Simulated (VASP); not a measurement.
Te2O:

```
Te O
1.0
     4.18961    0.00000    0.00000
    -2.09481    3.62831    0.00000
     0.00000    0.00000    4.52367
Te O
2 1
Cartesian
  0.0000 2.4189 2.2618
  2.0948 1.2094 2.2618
  0.0000 0.0000 0.0000
```

| Item | Value |
| --- | --- |
| Program | VASP 6.6.1 |
| Task | relaxation of cell and atoms |
| Functional | PBE |
| Potentials or basis | VASP PAW PBE potentials, release 64 (Te, O) |
| Cutoff | 600 eV |
| k mesh | 6 × 6 × 4 |
| Occupations | gaussian, width 0.1 eV |
| Spin | no spin polarisation |

At the start: pressure 33.3 GPa; volume 22.92 Å³/atom.

Question: How do energy, volume and symmetry change on relaxing?

Answer: Over 15 steps the energy falls by 1536.3 meV/atom and the volume is 21.75 Å³/atom (-5.1 %); space group P6/mmm (No. 191, to 0.1 Å) before and after.

The path:
```tsv
step	energy change (eV)	largest force (eV/Å)	pressure (GPa)	volume (Å³)
1	0.0000	0.0000	33.32	68.77
2	-1.5742	0.0000	-10.68	120.98
3	-3.3544	0.0000	-3.84	92.43
4	-3.3590	0.0000	-3.39	91.67
5	-3.3596	0.0000	-2.98	91.00
6	-3.6249	0.0000	-3.24	85.22
7	-4.0253	0.0000	-3.19	76.85
8	-4.4035	0.0000	6.78	60.35
9	-4.4273	0.0000	-2.54	70.28
10	-4.6036	0.0000	0.06	65.30
11	-4.6068	0.0000	0.81	64.50
12	-4.6050	0.0000	-0.30	65.50
13	-4.6083	0.0000	0.35	64.90
14	-4.6086	0.0000	-0.23	65.48
15	-4.6089	0.0000	0.00	65.24
```

Final structure:
```
Te O
1.0
     4.90342    0.00000    0.00000
    -2.45171    4.24649    0.00000
     0.00000    0.00000    3.13307
Te O
2 1
Direct
  0.33333 0.66667 0.50000
  0.66667 0.33333 0.50000
  0.00000 0.00000 0.00000
```

Caveat: a cell axis changed by over 15 % at a fixed basis, so the end point is rough.

Run time: the PBE cell relaxation behind this (3 atoms in its input) took 6.4 min on one MPI rank of Intel Xeon 8481C. The command was `mpirun -np 1 vasp_std > vasp.out`. The host was shared, so the time is rough.
